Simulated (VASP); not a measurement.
# Zr (P6_3/mmc) in VASP: single point with PBE

Aim: the single point of Zr with PBE.

Program: VASP 6.6.1. These are calculated values, not measurements. Logs are shortened: lines on timing, memory, paths and dates and some standing lists are left out, and cuts for length are marked.

**1. The cell of the first run**

Symmetry: P6_3/mmc, No. 194, hexagonal system. Conventional cell: a = 3.232 Å, b = 3.232 Å, c = 5.172 Å, α = 90.00°, β = 90.00°, γ = 120.00°. Zr (site symmetry -6m2) has 12 Zr at 3.19 to 3.23 Å within 4.2 Å.

**2. Single point, PBE**

The input, INCAR:

```
SYSTEM = Zr
ALGO = Normal
EDIFF = 1E-6
ENCUT = 500
GGA = PE
GGA_COMPAT = .FALSE.
ISIF = 2
ISMEAR = 0
LASPH = .TRUE.
LCHARG = .FALSE.
LREAL = .FALSE.
LWAVE = .FALSE.
NBANDS = 19
NELM = 120
PREC = Accurate
SIGMA = 0.1
```

The input, KPOINTS:

```
k-points
0
G
  15 15 8
  0 0 0
```

The input, POSCAR:

```
Zr
1.0
    3.2317373002      0.0000000000      0.0000000000
   -1.6158686501      2.7987666003      0.0000000000
    0.0000000000      0.0000000000      5.1719858921
Zr
2
Direct
    0.3333333333      0.6666666667      0.2500000000
    0.6666666667      0.3333333333      0.7500000000
```

Potentials or basis: VASP PAW PBE potentials, release 64 (Zr_sv).

On the command line:

```sh
$ cat potpaw_PBE.64/Zr_sv/POTCAR > POTCAR
$ mpirun -np 1 vasp_std > vasp.out
```

OUTCAR:

```text
SYSTEM = Zr
   EDIFF = 1E-6
   ENCUT = 500
   GGA = PE
   ISIF = 2
   ISMEAR = 0
   LASPH = .TRUE.
   LREAL = .FALSE.
   NELM = 120
   PREC = Accurate

 ion  position               nearest neighbor table
   1  0.333  0.667  0.250-   2 3.19   2 3.19   2 3.19   2 3.19   2 3.19   2 3.19
   2  0.667  0.333  0.750-   1 3.19   1 3.19   1 3.19   1 3.19   1 3.19   1 3.19

  LATTYP: Found a hexagonal cell.
 ALAT       =     3.2317373002
 C/A-ratio  =     1.6003732394

  Lattice vectors:

 A1 = (   3.2317373002,   0.0000000000,   0.0000000000)
 A2 = (  -1.6158686501,   2.7987666003,   0.0000000000)
 A3 = (   0.0000000000,   0.0000000000,   5.1719858921)

Analysis of symmetry for initial positions (statically):
=====================================================================
 Subroutine PRICEL returns:
 Original cell was already a primitive cell.

 Routine SETGRP: Setting up the symmetry group for a
 hexagonal supercell.

 Subroutine GETGRP returns: Found 24 space group operations
 (whereof 12 operations were pure point group operations)
 out of a pool of 24 trial point group operations.

The static configuration has the point symmetry D_3d.
 The point group associated with its full space group is D_6h.

Analysis of symmetry for dynamics (positions and initial velocities):
=====================================================================
 Subroutine PRICEL returns:
 Original cell was already a primitive cell.

 Routine SETGRP: Setting up the symmetry group for a
 hexagonal supercell.

 Subroutine GETGRP returns: Found 24 space group operations
 (whereof 12 operations were pure point group operations)
 out of a pool of 24 trial point group operations.

The dynamic configuration has the point symmetry D_3d.
 The point group associated with its full space group is D_6h.

 Subroutine INISYM returns: Found 24 space group operations
 (whereof 12 operations are pure point group operations),
 and found     1 'primitive' translations

----------------------------------------------------------------------------------------

                                     Primitive cell

  volume of cell :      46.7800

  direct lattice vectors                    reciprocal lattice vectors
     3.231737300  0.000000000  0.000000000     0.309431091  0.178650124  0.000000000
    -1.615868650  2.798766600  0.000000000     0.000000000  0.357300248  0.000000000
     0.000000000  0.000000000  5.171985892     0.000000000  0.000000000  0.193349329

  length of vectors
     3.231737300  3.231737300  5.171985892     0.357300248  0.357300248  0.193349329

  position of ions in fractional coordinates (direct lattice)
     0.333333333  0.666666667  0.250000000
     0.666666667  0.333333333  0.750000000

  ion indices of the primitive-cell ions
   primitive index   ion index
                 1           1
                 2           2

----------------------------------------------------------------------------------------

 KPOINTS: k-points

Automatic generation of k-mesh.
 Grid dimensions read from file:
 generate k-points for:   15   15    8

 Generating k-lattice:

  Cartesian coordinates                     Fractional coordinates (reciprocal lattice)
     0.020628739  0.011910008  0.000000000     0.066666667  0.000000000  0.000000000
     0.000000000  0.023820017  0.000000000     0.000000000  0.066666667  0.000000000
     0.000000000  0.000000000  0.024168666     0.000000000  0.000000000  0.125000000

  Length of vectors
     0.023820017  0.023820017  0.024168666

  Shift w.r.t. Gamma in fractional coordinates (k-lattice)
     0.000000000  0.000000000  0.000000000

 Subroutine IBZKPT returns following result:
 ===========================================

 Found    135 irreducible k-points:

 Following reciprocal coordinates:
            Coordinates               Weight
  0.000000  0.000000  0.000000      1.000000
  0.066667  0.000000  0.000000      6.000000
  0.133333 -0.000000  0.000000      6.000000
  0.200000  0.000000  0.000000      6.000000
  0.266667 -0.000000  0.000000      6.000000
  0.333333  0.000000  0.000000      6.000000
[... 16 lines left out ...]
  0.333333  0.200000  0.000000     12.000000
  0.400000  0.200000  0.000000      6.000000
 [... further k-points ...]
   k-points           NKPTS =    135   k-points in BZ     NKDIM =    135   number of bands    NBANDS=     19
   number of dos      NEDOS =    301   number of ions     NIONS =      2
   total plane-waves  NPLWV =  23040
   dimension x,y,z NGX =    24 NGY =   24 NGZ =   40
   dimension x,y,z NGXF=    48 NGYF=   48 NGZF=   80
   ions per type =               2
   NGX,Y,Z   is equivalent  to a cutoff of  12.35, 12.35, 12.86 a.u.
   NGXF,Y,Z  is equivalent  to a cutoff of  24.69, 24.69, 25.71 a.u.
 SYSTEM =  Zr
   PREC   = accura    normal or accurate (medium, high low for compatibility)
   ISTART =      0    job   : 0-new  1-cont  2-samecut
   ICHARG =      2    charge: 1-file 2-atom 10-const
   ISPIN  =      1    spin polarized calculation?
   LNONCOLLINEAR =      F non collinear calculations
   LSORBIT =      F    spin-orbit coupling
   LASPH  =      T    aspherical Exc in radial PAW
   ENCUT  =  500.0 eV  36.75 Ry    6.06 a.u.   5.89  5.89  9.43*2*pi/ulx,y,z
   NELM   =    120;   NELMIN=  2; NELMDL= -5     # of ELM steps
   EDIFF  = 0.1E-05   stopping-criterion for ELM
   LREAL  =      F    real-space projection
   EDIFFG = 0.1E-04   stopping-criterion for IOM
   NSW    =      0    number of steps for IOM
   IBRION =     -1    ionic relax: 0-MD 1-quasi-New 2-CG
   NFREE  =      0    steps in history (QN), initial steepest desc. (CG)
   ISIF   =      2    stress and relaxation
   ISYM   =      2    0-nonsym 1-usesym 2-fastsym
   POTIM  = 0.5000    time-step for ionic-motion
   TEBEG  =    0.0;   TEEND  =   0.0 temperature during run
   PSTRESS=    0.0 pullay stress
   NELECT =      24.0000    total number of electrons
   NUPDOWN=      -1.0000    fix difference up-down
   EMIN   =  10.00;   EMAX   =-10.00  energy-range for DOS
   EFERMI =   0.00;   METHOD = LEGACY
   ISMEAR =     0;   SIGMA  =   0.10  broadening in eV -4-tet -1-fermi 0-gaus
   EFERMI_NEDOS =   21; number of points for ismear=-14 and -15
   IALGO  =     38    algorithm
   IMIX   =      4    mixing-type and parameters
     AMIX     =   0.40;   BMIX     =  1.00
     AMIX_MAG =   1.60;   BMIX_MAG =  1.00
  volume/ion in A,a.u.               =      23.39       157.84
  Fermi-wavevector in a.u.,A,eV,Ry     =   1.310565  2.476609 23.369102  1.717581
  Thomas-Fermi vector in A             =   2.441087
   LORBIT       =      0    0 simple, 1 ext, 2 COOP (PROOUT), +10 PAW based schemes
   GGA     = PE    functional components
   LHFCALC =     F    Hartree Fock is set to
   AEXX    =    0.0000 exact exchange contribution
   IVDW    =     0    specifies the selected vdW correction
   LEPSILON=     F    determine dielectric tensor
   LRPA    =     F    only Hartree local field effects (RPA)
 non-spin polarized calculation
 Gauss-broadening in eV      SIGMA  =   0.10
  energy-cutoff  :      500.00
  volume of cell :       46.78
 maximum number of plane-waves:      1204
 NGX is ok and might be reduce to    24

 number of electron      24.0000001 magnetization

 Free energy of the ion-electron system (eV)
  ---------------------------------------------------
  ext. energy  EPLUGINS =         0.00000000
  ---------------------------------------------------
  free energy    TOTEN  =       -17.04611298 eV

  energy without entropy =      -17.03618997  energy(sigma->0) =      -17.04115147

 E-fermi :   8.9620     XC(G=0): -11.0608

 val. band max:        8.9586257279   @ k =   0.1333  -0.0000   0.1250
 cond. band min:       8.9644174174   @ k =   0.2667   0.2000   0.5000
 fundamental gap:      0.0057916895
 Fermi energy:         8.9620483511

 k-point     1 :       0.0000    0.0000    0.0000
  band No.  band energies     occupation
      1     -39.9038      2.00000
      2     -39.7551      2.00000
      3     -18.4150      2.00000
      4     -17.5556      2.00000
      5     -17.5556      2.00000
      6     -17.4332      2.00000
[... 11 lines left out ...]
     18      11.1033      0.00000
     19      13.3575      0.00000

 k-point     2 :       0.0667    0.0000    0.0000
  band No.  band energies     occupation
      1     -39.8988      2.00000
      2     -39.7529      2.00000
      3     -18.4016      2.00000
      4     -17.5857      2.00000
      5     -17.5654      2.00000
      6     -17.4509      2.00000
[... 11 lines left out ...]
     18      10.9930      0.00000
     19      13.4388      0.00000

 k-point     3 :       0.1333   -0.0000    0.0000
  band No.  band energies     occupation
      1     -39.8844      2.00000
      2     -39.7470      2.00000
      3     -18.3626      2.00000
      4     -17.6709      2.00000
      5     -17.5926      2.00000
      6     -17.5380      2.00000
[... 11 lines left out ...]
     18      10.9182      0.00000
     19      13.6241      0.00000

 k-point     4 :       0.2000    0.0000    0.0000
  band No.  band energies     occupation
      1     -39.8627      2.00000
      2     -39.7387      2.00000
      3     -18.3013      2.00000
      4     -17.7963      2.00000
      5     -17.6622      2.00000
      6     -17.6311      2.00000
[... 407 lines left out ...]
     18      13.7738      0.00000
     19      14.4272      0.00000

 k-point    23 :       0.3333    0.2000    0.0000
  band No.  band energies     occupation
      1     -39.7622      2.00000
      2     -39.7221      2.00000
      3     -18.1539      2.00000
      4     -18.0190      2.00000
      5     -17.9596      2.00000
      6     -17.8587      2.00000
[... 11 lines left out ...]
     18      13.7518      0.00000
     19      15.1118      0.00000

 k-point    24 :       0.4000    0.2000    0.0000
  band No.  band energies     occupation
      1     -39.7543      2.00000
      2     -39.7241      2.00000
      3     -18.1751      2.00000
      4     -18.0139      2.00000
      5     -17.9237      2.00000
      6     -17.8890      2.00000
[... 11 lines left out ...]
     18      13.7435      0.00000
     19      15.3221      0.00000

 [... further k-points ...]

------------------------ aborting loop because EDIFF is reached ----------------------------------------

  FORCE on cell =-STRESS in cart. coord.  units (eV):
  Direction    XX          YY          ZZ          XY          YZ          ZX
  --------------------------------------------------------------------------------------
  -------------------------------------------------------------------------------------
  Total        0.0113484      0.0113484      0.0032077      0.0000000      0.0000000      0.0000000
  in kB        0.3886723      0.3886723      0.1098601      0.0000000      0.0000000      0.0000000
  external PRESSURE =       0.2957349 kB  Pullay stress =       0.0000000 kB

 VOLUME and BASIS-vectors are now :
 -----------------------------------------------------------------------------
  energy-cutoff  :      500.00
  volume of cell :       46.78
      direct lattice vectors                 reciprocal lattice vectors
     3.231737300  0.000000000  0.000000000     0.309431091  0.178650124  0.000000000
    -1.615868650  2.798766600  0.000000000     0.000000000  0.357300248  0.000000000
     0.000000000  0.000000000  5.171985892     0.000000000  0.000000000  0.193349329

 POSITION                                       TOTAL-FORCE (eV/Angst)
 -----------------------------------------------------------------------------------
     -0.00000      1.86584      1.29300         0.000000      0.000000      0.000000
      1.61587      0.93292      3.87899        -0.000000      0.000000      0.000000
 -----------------------------------------------------------------------------------
    total drift:                               -0.000000      0.000000     -0.000000

  FREE ENERGIE OF THE ION-ELECTRON SYSTEM (eV)
  ---------------------------------------------------
  free  energy   TOTEN  =       -17.0461129768 eV

  energy  without entropy=      -17.0361899689  energy(sigma->0) =      -17.04115147
```

Run time: 57 s. Hardware: 1 thread of Intel Xeon 8481C, shared host; peak memory 0.22 GiB.

What came out:

| Item | Value |
| --- | --- |
| Free energy | -17.0461 eV |
| Pressure | 0.0 GPa |
| Band gap on the k mesh | zero (bands 12 and 13 overlap by 1.18 eV) |
